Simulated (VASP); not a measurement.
# FeNi3 (Pm-3m) in VASP: notebook

Runs on FeNi3. Level: PBE. Tasks: single point.

Everything below comes from runs of VASP 6.6.1. Logs are shortened: lines on timing, memory, paths and dates and some standing lists are left out, and cuts for length are marked.

**1. The cell of the first run**

The structure is cubic, space group Pm-3m (No. 221). Conventional cell: a = 3.450 Å, b = 3.450 Å, c = 3.450 Å, α = 90.00°, β = 90.00°, γ = 90.00°. Fe (site symmetry m-3m) has 12 Ni at 2.44 Å within 3.2 Å. Ni (site symmetry 4/mmm) has 4 Fe at 2.44 Å and 8 Ni at 2.44 Å within 3.2 Å.

**2. Single point, PBE (10.27 Å³/atom)**

Input file INCAR:

```
SYSTEM = FeNi3
PREC = Accurate ; ENCUT = 520
EDIFF = 1E-6 ; ISMEAR = 0
SIGMA = 0.05 ; LREAL = .FALSE.
LASPH = .TRUE. ; NELM = 100
ALGO = Fast ; ISIF = 2
LWAVE = .FALSE. ; LCHARG = .FALSE.
GGA = PE ; NBANDS = 27
```

Input file KPOINTS:

```
Automatic mesh
0
G
  12 12 12
  0 0 0
```

Input file POSCAR:

```
FeNi3
1.0
    3.4501567495      0.0000000000      0.0000000000
    0.0000000000      3.4501567495      0.0000000000
    0.0000000000      0.0000000000      3.4501567495
Fe Ni
1 3
Direct
    0.0000000000      0.0000000000      0.0000000000
    0.0000000000      0.5000000000      0.5000000000
    0.5000000000      0.0000000000      0.5000000000
    0.5000000000      0.5000000000      0.0000000000
```

Potentials or basis: VASP PAW PBE potentials, release 64 (Fe, Ni).

Started as:

```sh
$ cat potpaw_PBE.64/Fe/POTCAR potpaw_PBE.64/Ni/POTCAR > POTCAR
$ mpirun -np 1 vasp_std > vasp.out
```

OUTCAR:

```text
SYSTEM = FeNi3
   PREC = Accurate
   ENCUT = 520
   EDIFF = 1E-6
   ISMEAR = 0
   LREAL = .FALSE.
   LASPH = .TRUE.
   NELM = 100
   ISIF = 2
   GGA = PE

 ion  position               nearest neighbor table
   1  0.000  0.000  0.000-   2 2.44   3 2.44   4 2.44   2 2.44   3 2.44   2 2.44   4 2.44   2 2.44
                             3 2.44   4 2.44   3 2.44   4 2.44
   2  0.000  0.500  0.500-   1 2.44   3 2.44   4 2.44   1 2.44   4 2.44   1 2.44   3 2.44   1 2.44
                             3 2.44   4 2.44   4 2.44   3 2.44
   3  0.500  0.000  0.500-   1 2.44   2 2.44   4 2.44   1 2.44   4 2.44   2 2.44   4 2.44   4 2.44
                             1 2.44   2 2.44   1 2.44   2 2.44
   4  0.500  0.500  0.000-   1 2.44   2 2.44   3 2.44   2 2.44   3 2.44   1 2.44   3 2.44   3 2.44
                             1 2.44   2 2.44   2 2.44   1 2.44

  LATTYP: Found a simple cubic cell.
 ALAT       =     3.4501567495

  Lattice vectors:

 A1 = (   3.4501567495,   0.0000000000,   0.0000000000)
 A2 = (   0.0000000000,   3.4501567495,   0.0000000000)
 A3 = (   0.0000000000,   0.0000000000,   3.4501567495)

Analysis of symmetry for initial positions (statically):
=====================================================================
 Subroutine PRICEL returns:
 Original cell was already a primitive cell.

 Routine SETGRP: Setting up the symmetry group for a
 simple cubic supercell.

 Subroutine GETGRP returns: Found 48 space group operations
 (whereof 48 operations were pure point group operations)
 out of a pool of 48 trial point group operations.

The static configuration has the point symmetry O_h .

Analysis of symmetry for dynamics (positions and initial velocities):
=====================================================================
 Subroutine PRICEL returns:
 Original cell was already a primitive cell.

 Routine SETGRP: Setting up the symmetry group for a
 simple cubic supercell.

 Subroutine GETGRP returns: Found 48 space group operations
 (whereof 48 operations were pure point group operations)
 out of a pool of 48 trial point group operations.

The dynamic configuration has the point symmetry O_h .

 Subroutine INISYM returns: Found 48 space group operations
 (whereof 48 operations are pure point group operations),
 and found     1 'primitive' translations

----------------------------------------------------------------------------------------

                                     Primitive cell

  volume of cell :      41.0692

[... 95 lines left out ...]
   NSW    =      0    number of steps for IOM
   IBRION =     -1    ionic relax: 0-MD 1-quasi-New 2-CG
   NFREE  =      0    steps in history (QN), initial steepest desc. (CG)
   ISIF   =      2    stress and relaxation
   ISYM   =      2    0-nonsym 1-usesym 2-fastsym
   POTIM  = 0.5000    time-step for ionic-motion
   TEBEG  =    0.0;   TEEND  =   0.0 temperature during run
   PSTRESS=    0.0 pullay stress
   NELECT =      38.0000    total number of electrons
   NUPDOWN=      -1.0000    fix difference up-down
   EMIN   =  10.00;   EMAX   =-10.00  energy-range for DOS
   EFERMI =   0.00;   METHOD = LEGACY
   ISMEAR =     0;   SIGMA  =   0.05  broadening in eV -4-tet -1-fermi 0-gaus
   EFERMI_NEDOS =   21; number of points for ismear=-14 and -15
   IALGO  =     68    algorithm
   IMIX   =      4    mixing-type and parameters
     AMIX     =   0.40;   BMIX     =  1.00
     AMIX_MAG =   1.60;   BMIX_MAG =  1.00
  volume/ion in A,a.u.               =      10.27        69.29
  Fermi-wavevector in a.u.,A,eV,Ry     =   1.595257  3.014598 34.624697  2.544843
  Thomas-Fermi vector in A             =   2.693203
   LORBIT       =      0    0 simple, 1 ext, 2 COOP (PROOUT), +10 PAW based schemes
   GGA     = PE    functional components
   LHFCALC =     F    Hartree Fock is set to
   AEXX    =    0.0000 exact exchange contribution
   IVDW    =     0    specifies the selected vdW correction
   LEPSILON=     F    determine dielectric tensor
   LRPA    =     F    only Hartree local field effects (RPA)
 non-spin polarized calculation
 RMM-DIIS sequential band-by-band and
 Gauss-broadening in eV      SIGMA  =   0.05
  energy-cutoff  :      520.00
  volume of cell :       41.07
 maximum number of plane-waves:      1141
 NGX is ok and might be reduce to    28
   NGX = 13   NGY = 13   NGZ = 13

 number of electron      37.9999979 magnetization

 Free energy of the ion-electron system (eV)
  ---------------------------------------------------
  ext. energy  EPLUGINS =         0.00000000
  ---------------------------------------------------
  free energy    TOTEN  =       -23.91077145 eV

  energy without entropy =      -23.89803736  energy(sigma->0) =      -23.90440441

 E-fermi :   9.3439     XC(G=0): -13.6394

 val. band max:        9.3420277044   @ k =   0.5000   0.2500   0.2500
 cond. band min:       9.3458394254   @ k =   0.4167   0.4167   0.4167
 fundamental gap:      0.0038117210
 Fermi energy:         9.3439413989

 k-point     1 :       0.0000    0.0000    0.0000
  band No.  band energies     occupation
      1       0.0634      2.00000
      2       4.4559      2.00000
      3       4.4559      2.00000
      4       4.5738      2.00000
      5       5.1525      2.00000
      6       5.1525      2.00000
[... 709 lines left out ...]
     26      21.0549      0.00000
     27      21.2811      0.00000

 [... further k-points ...]

------------------------ aborting loop because EDIFF is reached ----------------------------------------

  FORCE on cell =-STRESS in cart. coord.  units (eV):
  Direction    XX          YY          ZZ          XY          YZ          ZX
  --------------------------------------------------------------------------------------
  -------------------------------------------------------------------------------------
  Total        2.4625393      2.4625393      2.4625393      0.0000000      0.0000000     -0.0000000
  in kB       96.0676734     96.0676734     96.0676734      0.0000000      0.0000000     -0.0000000
  external PRESSURE =      96.0676734 kB  Pullay stress =       0.0000000 kB

 VOLUME and BASIS-vectors are now :
 -----------------------------------------------------------------------------
  energy-cutoff  :      520.00
  volume of cell :       41.07
      direct lattice vectors                 reciprocal lattice vectors
     3.450156750  0.000000000  0.000000000     0.289841904  0.000000000  0.000000000
     0.000000000  3.450156750  0.000000000     0.000000000  0.289841904  0.000000000
     0.000000000  0.000000000  3.450156750     0.000000000  0.000000000  0.289841904

 POSITION                                       TOTAL-FORCE (eV/Angst)
 -----------------------------------------------------------------------------------
      0.00000      0.00000      0.00000         0.000000      0.000000      0.000000
      0.00000      1.72508      1.72508         0.000000      0.000000      0.000000
      1.72508      0.00000      1.72508         0.000000      0.000000      0.000000
      1.72508      1.72508      0.00000         0.000000      0.000000      0.000000
 -----------------------------------------------------------------------------------
    total drift:                                0.000000      0.000000      0.000000

  FREE ENERGIE OF THE ION-ELECTRON SYSTEM (eV)
  ---------------------------------------------------
  free  energy   TOTEN  =       -23.9107714499 eV

  energy  without entropy=      -23.8980373608  energy(sigma->0) =      -23.90440441
```

stdout:

```text
POSCAR found type information on POSCAR FeNi
 POSCAR found :  2 types and       4 ions
 scaLAPACK will be used
 LDA part: xc-table for (Slater+PW92), standard interpolation
 POSCAR, INCAR and KPOINTS ok, starting setup
 FFT: planning ... GRIDC
 FFT: planning ... GRID_SOFT
 FFT: planning ... GRID
 WAVECAR not read
 entering main loop
```

Wall time 2.9 min (1 thread of Intel Xeon 8259CL, shared host); peak memory 0.21 GiB.

What came out:

| Quantity | Value |
| --- | --- |
| Free energy | -23.9108 eV |
| Pressure | 9.6 GPa |
| Band gap on the k mesh | zero (bands 19 and 20 overlap by 1.16 eV) |

Levels at points of the mesh, in eV from the Fermi level:
```
           k point  band 17  band 18  band 19  band 20  band 21  band 22
(0.00, 0.00, 0.00)     0.37     0.37     0.73     0.73     0.73     2.66
(0.50, 0.00, 0.00)    -0.72    -0.65    -0.33    -0.05    -0.01     0.71
(0.50, 0.50, 0.00)    -1.05    -0.56    -0.44    -0.44     1.40     1.40
(0.50, 0.50, 0.50)    -0.22    -0.22    -0.22     0.35     0.35     0.35
```

Caveat: the cell stands under pressure; the run has no spin polarisation.

**3. Single point, PBE (10.48 Å³/atom)**

This run uses another cell than the first one, of 10.48 Å³/atom.

Input file INCAR:

```
SYSTEM = FeNi3
PREC = Accurate
ENCUT = 520
EDIFF = 1E-6
ISMEAR = 0
SIGMA = 0.05
LREAL = .False.
LASPH = .True.
NELM = 80
ALGO = Fast
ISIF = 2
LWAVE = .False.
LCHARG = .False.
GGA = PE
NBANDS = 27
```

Input file KPOINTS:

```
regular mesh
0
Gamma
  12 12 12
  0 0 0
```

Input file POSCAR:

```
FeNi3
1.0
    3.4739516859      0.0000000000      0.0000000000
    0.0000000000      3.4739516859      0.0000000000
    0.0000000000      0.0000000000      3.4739516859
Fe Ni
1 3
Direct
    0.0000000000      0.0000000000      0.0000000000
    0.0000000000      0.5000000000      0.5000000000
    0.5000000000      0.0000000000      0.5000000000
    0.5000000000      0.5000000000      0.0000000000
```

Potentials or basis: VASP PAW PBE potentials, release 64 (Fe, Ni).

Started as:

```sh
$ cat potpaw_PBE.64/Fe/POTCAR potpaw_PBE.64/Ni/POTCAR > POTCAR
$ mpirun -np 1 vasp_std > vasp.out
```

OUTCAR:

```text
SYSTEM = FeNi3
   PREC = Accurate
   ENCUT = 520
   EDIFF = 1E-6
   ISMEAR = 0
   LREAL = .False.
   LASPH = .True.
   NELM = 80
   ISIF = 2
   GGA = PE

 ion  position               nearest neighbor table
   1  0.000  0.000  0.000-   2 2.46   3 2.46   4 2.46   2 2.46   3 2.46   2 2.46   4 2.46   2 2.46
                             3 2.46   4 2.46   3 2.46   4 2.46
   2  0.000  0.500  0.500-   1 2.46   3 2.46   4 2.46   1 2.46   4 2.46   1 2.46   3 2.46   1 2.46
                             3 2.46   4 2.46   4 2.46   3 2.46
   3  0.500  0.000  0.500-   1 2.46   2 2.46   4 2.46   1 2.46   4 2.46   2 2.46   4 2.46   4 2.46
                             1 2.46   2 2.46   1 2.46   2 2.46
   4  0.500  0.500  0.000-   1 2.46   2 2.46   3 2.46   2 2.46   3 2.46   1 2.46   3 2.46   3 2.46
                             1 2.46   2 2.46   2 2.46   1 2.46

  LATTYP: Found a simple cubic cell.
 ALAT       =     3.4739516859

  Lattice vectors:

 A1 = (   3.4739516859,   0.0000000000,   0.0000000000)
 A2 = (   0.0000000000,   3.4739516859,   0.0000000000)
 A3 = (   0.0000000000,   0.0000000000,   3.4739516859)

Analysis of symmetry for initial positions (statically):
=====================================================================
 Subroutine PRICEL returns:
 Original cell was already a primitive cell.

 Routine SETGRP: Setting up the symmetry group for a
 simple cubic supercell.

 Subroutine GETGRP returns: Found 48 space group operations
 (whereof 48 operations were pure point group operations)
 out of a pool of 48 trial point group operations.

The static configuration has the point symmetry O_h .

Analysis of symmetry for dynamics (positions and initial velocities):
=====================================================================
 Subroutine PRICEL returns:
 Original cell was already a primitive cell.

 Routine SETGRP: Setting up the symmetry group for a
 simple cubic supercell.

 Subroutine GETGRP returns: Found 48 space group operations
 (whereof 48 operations were pure point group operations)
 out of a pool of 48 trial point group operations.

[... 126 lines left out ...]
  Fermi-wavevector in a.u.,A,eV,Ry     =   1.584330  2.993949 34.151996  2.510101
  Thomas-Fermi vector in A             =   2.683964
   LORBIT       =      0    0 simple, 1 ext, 2 COOP (PROOUT), +10 PAW based schemes
   GGA     = PE    functional components
   LHFCALC =     F    Hartree Fock is set to
   AEXX    =    0.0000 exact exchange contribution
   IVDW    =     0    specifies the selected vdW correction
   LEPSILON=     F    determine dielectric tensor
   LRPA    =     F    only Hartree local field effects (RPA)
 non-spin polarized calculation
 RMM-DIIS sequential band-by-band and
 Gauss-broadening in eV      SIGMA  =   0.05
  energy-cutoff  :      520.00
  volume of cell :       41.92
 maximum number of plane-waves:      1146
 NGX is ok and might be reduce to    28
   NGX = 13   NGY = 13   NGZ = 13

 number of electron      37.9999984 magnetization

 Free energy of the ion-electron system (eV)
  ---------------------------------------------------
  ext. energy  EPLUGINS =         0.00000000
  ---------------------------------------------------
  free energy    TOTEN  =       -23.94829688 eV

  energy without entropy =      -23.93525812  energy(sigma->0) =      -23.94177750

 E-fermi :   9.0509     XC(G=0): -13.5165

 val. band max:        9.0493610031   @ k =   0.3333   0.0833   0.0000
 cond. band min:       9.0533313203   @ k =   0.4167   0.4167   0.4167
 fundamental gap:      0.0039703171
 Fermi energy:         9.0508929539

 k-point     1 :       0.0000    0.0000    0.0000
  band No.  band energies     occupation
      1      -0.0833      2.00000
      2       4.3044      2.00000
      3       4.3044      2.00000
      4       4.4206      2.00000
      5       4.9845      2.00000
      6       4.9845      2.00000
[... 709 lines left out ...]
     26      20.5836      0.00000
     27      20.7879      0.00000

 [... further k-points ...]

------------------------ aborting loop because EDIFF is reached ----------------------------------------

  FORCE on cell =-STRESS in cart. coord.  units (eV):
  Direction    XX          YY          ZZ          XY          YZ          ZX
  --------------------------------------------------------------------------------------
  -------------------------------------------------------------------------------------
  Total        1.1567749      1.1567749      1.1567749      0.0000000     -0.0000000     -0.0000000
  in kB       44.2067022     44.2067022     44.2067022      0.0000000     -0.0000000     -0.0000000
  external PRESSURE =      44.2067022 kB  Pullay stress =       0.0000000 kB

 VOLUME and BASIS-vectors are now :
 -----------------------------------------------------------------------------
  energy-cutoff  :      520.00
  volume of cell :       41.92
      direct lattice vectors                 reciprocal lattice vectors
     3.473951686  0.000000000  0.000000000     0.287856623  0.000000000  0.000000000
     0.000000000  3.473951686  0.000000000     0.000000000  0.287856623  0.000000000
     0.000000000  0.000000000  3.473951686     0.000000000  0.000000000  0.287856623

 POSITION                                       TOTAL-FORCE (eV/Angst)
 -----------------------------------------------------------------------------------
      0.00000      0.00000      0.00000         0.000000      0.000000      0.000000
      0.00000      1.73698      1.73698         0.000000      0.000000      0.000000
      1.73698      0.00000      1.73698         0.000000      0.000000      0.000000
      1.73698      1.73698      0.00000         0.000000      0.000000      0.000000
 -----------------------------------------------------------------------------------
    total drift:                                0.000000      0.000000      0.000000

  FREE ENERGIE OF THE ION-ELECTRON SYSTEM (eV)
  ---------------------------------------------------
  free  energy   TOTEN  =       -23.9482968793 eV

  energy  without entropy=      -23.9352581238  energy(sigma->0) =      -23.94177750
```

stdout:

```text
POSCAR found type information on POSCAR FeNi
 POSCAR found :  2 types and       4 ions
 scaLAPACK will be used
 LDA part: xc-table for (Slater+PW92), standard interpolation
 POSCAR, INCAR and KPOINTS ok, starting setup
 FFT: planning ... GRIDC
 FFT: planning ... GRID_SOFT
 FFT: planning ... GRID
 WAVECAR not read
 entering main loop
```

Run time: 3.5 min. Hardware: 1 thread of Intel Xeon 8259CL, shared host; peak memory 0.22 GiB.

Results:

| Property | Result |
| --- | --- |
| Free energy | -23.9483 eV |
| Pressure | 4.4 GPa |
| Band gap on the k mesh | zero (bands 19 and 20 overlap by 1.13 eV) |

Levels at points of the mesh, in eV from the Fermi level:
```tsv
k point	band 15	band 16	band 17	band 18	band 19	band 20	band 21	band 22	band 23	band 24
(0.00, 0.00, 0.00)	-0.02	-0.02	0.36	0.36	0.71	0.71	0.71	2.64	2.64	2.64
(0.50, 0.00, 0.00)	-1.14	-0.70	-0.70	-0.63	-0.32	-0.05	-0.02	0.69	8.37	8.37
(0.50, 0.50, 0.00)	-1.49	-1.12	-1.02	-0.54	-0.42	-0.42	1.36	1.36	2.00	2.13
(0.50, 0.50, 0.50)	-0.24	-0.24	-0.19	-0.19	-0.19	0.34	0.34	0.34	0.39	0.39
```

Caveat: the cell stands under pressure; the run has no spin polarisation. Spin polarisation is off, so any magnetic state and its effect on volume and gap are missing.

**4. Single point, PBE (10.53 Å³/atom)**

This run uses another cell than the first one, of 10.53 Å³/atom.

Input file INCAR:

```
PREC = Accurate
ENCUT = 520
EDIFF = 1E-6
ISMEAR = 0
SIGMA = 0.05
LREAL = F
LASPH = T
NELM = 80
ALGO = Normal
ISIF = 2
LWAVE = F
LCHARG = F
GGA = PE
NBANDS = 27
```

Input file KPOINTS:

```
Automatic mesh
0
Gamma
  12 12 12
```

Input file POSCAR:

```
FeNi3
1.0
    3.4793483390      0.0000000000      0.0000000000
    0.0000000000      3.4793483390      0.0000000000
    0.0000000000      0.0000000000      3.4793483390
Fe Ni
1 3
Direct
    0.0000000000      0.0000000000      0.0000000000
    0.0000000000      0.5000000000      0.5000000000
    0.5000000000      0.0000000000      0.5000000000
    0.5000000000      0.5000000000      0.0000000000
```

Started as:

```sh
$ cat potpaw_PBE.64/Fe/POTCAR potpaw_PBE.64/Ni/POTCAR > POTCAR
$ mpirun -np 1 vasp_std > vasp.out
```

It took 3.8 min on 1 thread of Intel Xeon 8259CL, shared host; peak memory 0.22 GiB.

The run converged. Its results:

| Item | Value |
| --- | --- |
| Free energy | -23.9531 eV |
| Pressure | 3.5 GPa |
| Band gap on the k mesh | zero (bands 19 and 20 overlap by 1.12 eV) |

Levels at points of the mesh, in eV from the Fermi level:
| k point | band 15 | band 16 | band 17 | band 18 | band 19 | band 20 | band 21 | band 22 | band 23 | band 24 |
| --- | --- | --- | --- | --- | --- | --- | --- | --- | --- | --- |
| (0.00, 0.00, 0.00) | -0.02 | -0.02 | 0.35 | 0.35 | 0.70 | 0.70 | 0.70 | 2.64 | 2.64 | 2.64 |
| (0.50, 0.00, 0.00) | -1.13 | -0.70 | -0.70 | -0.63 | -0.32 | -0.05 | -0.02 | 0.69 | 8.35 | 8.35 |
| (0.50, 0.50, 0.00) | -1.48 | -1.11 | -1.01 | -0.54 | -0.42 | -0.42 | 1.35 | 1.35 | 1.99 | 2.11 |
| (0.50, 0.50, 0.50) | -0.24 | -0.24 | -0.18 | -0.18 | -0.18 | 0.34 | 0.34 | 0.34 | 0.39 | 0.39 |

Caveat: the cell stands under pressure; the run has no spin polarisation.

(Part 1 of 2 ends here.)
